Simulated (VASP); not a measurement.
Input of a VASP 6.6.1 run:

INCAR

```
SYSTEM = SnO2
  ALGO = Normal
  EDIFF = 1E-7
  ENCUT = 520
  ISIF = 2
  ISMEAR = 0
  LASPH = .True.
  LCHARG = .False.
  LREAL = .False.
  LWAVE = .False.
  NBANDS = 35
  NELM = 60
  PREC = Accurate
  SIGMA = 0.02
```

File KPOINTS:

```
k-points
0
Gamma
  6 6 8
  0 0 0
```

Contents of POSCAR:

```
SnO2
1.0
    4.7793650466      0.0000000000      0.0000000000
    0.0000000000      4.7804324479      0.0000000000
    0.0000000000      0.0000000000      3.2076330733
Sn O
2 4
Direct
    0.5000000000      0.5000000000      0.5000000000
    0.0000000000      0.0000000000      0.0000000000
    0.3064179436      0.3068649509      0.0000000000
    0.8064179436      0.1931350491      0.5000000000
    0.1935820564      0.8068649509      0.5000000000
    0.6935820564      0.6931350491      0.0000000000
```

Potentials or basis: VASP PAW LDA potentials, release 64 (Sn_d, O).

The run is started by

```console
$ cat potpaw_LDA.64/Sn_d/POTCAR potpaw_LDA.64/O/POTCAR > POTCAR
$ mpirun -np 1 vasp_std > vasp.out
```

Task: Estimate the pressure.

Result: -4.6 GPa.

Task: What does it give for the band gap on the k mesh?

Result: 0.89 eV.

Task: Estimate the largest force.

Result: 0.023 eV/Å.

Forces on the atoms (eV/Å):
```
Sn   0.000  0.000  0.000
Sn   0.000  0.000  0.000
O   -0.016 -0.017  0.000
O   -0.016  0.017  0.000
O    0.016 -0.017  0.000
O    0.016  0.017  0.000
```

Caveat: the cell stands under tension; spin-orbit coupling is left out, which moves the levels of the heavy elements.

Time and hardware: the LDA single point behind this (6 atoms in its input) needed 1.9 min of wall time on one MPI rank of Intel Xeon Platinum 8259CL (Skylake/Cascade Lake). The host was shared with other jobs.
